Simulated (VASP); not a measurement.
Set up this calculation in VASP 6.6.1, as the native input.

```
Task                   : single point
Functional             : LDA
Potentials or basis    : VASP PAW LDA potentials, release 64 (Rh_pv)
Cutoff                 : 520 eV
k mesh                 : 21 × 21 × 12
Occupations            : gaussian, width 0.15 eV
Spin                   : no spin polarisation
Dipole correction      : no
Further INCAR settings : ALGO = Fast; EDIFF = 1e-06; NBANDS = 22
```

The structure of Rh lies in POSCAR:

```
Rh
1.0
    2.7309790422      0.0000000000      0.0000000000
   -1.3654895211      2.3650972278      0.0000000000
    0.0000000000      0.0000000000      4.4284890000
Rh
2
Direct
    0.6666666667      0.3333333333      0.6822568036
    0.3333333333      0.6666666667      0.2500000000
```

This cell differs from its parent crystal: atom 1 (Rh) moved by (+0.000, -0.300) A along y and z.

One way to write it, as run:

INCAR

```
ALGO     = Fast           # electronic algorithm
EDIFF    = 1E-6           # SCF threshold, eV
ENCUT    = 520            # plane-wave cutoff, eV
ISIF     = 2              # what is computed and relaxed
ISMEAR   = 0              # smearing method
LASPH    = T              # aspherical terms in the spheres
LCHARG   = T              # write CHGCAR
LELF     = T              # ELF
LREAL    = F              # projectors in reciprocal space
LVHAR    = T            
LWAVE    = F              # write WAVECAR
NBANDS   = 22             # bands
NELM     = 60             # most SCF steps
PREC     = Accurate       # precision mode
SIGMA    = 0.15           # smearing width, eV
```

KPOINTS

```
k-points
0
Gamma
  21 21 12
```

Potentials or basis: VASP PAW LDA potentials, release 64 (Rh_pv).

Command:

```sh
$ cat potpaw_LDA.64/Rh_pv/POTCAR > POTCAR
$ mpirun -np 1 vasp_std > vasp.out
```

It gave:

```yaml
Pressure: -6.2 GPa
Largest_force: 2.754 eV/Å
Band_gap_on_the_k_mesh: zero (bands 15 and 16 overlap by 1.87 eV)
```

Caveat: the cell differs from its parent crystal (atom 1 (Rh) moved by (+0.000, -0.300) A along y and z); the stress differs along the axes, from -9 to -1 GPa; forces of over 1 eV/Å act on the atoms, so gaps and moduli don't describe the material at rest.

Run time: 6.1 min on 1 thread of Oxide Virtual Turin-like Processor, on a shared host, peak memory 0.3 GiB.
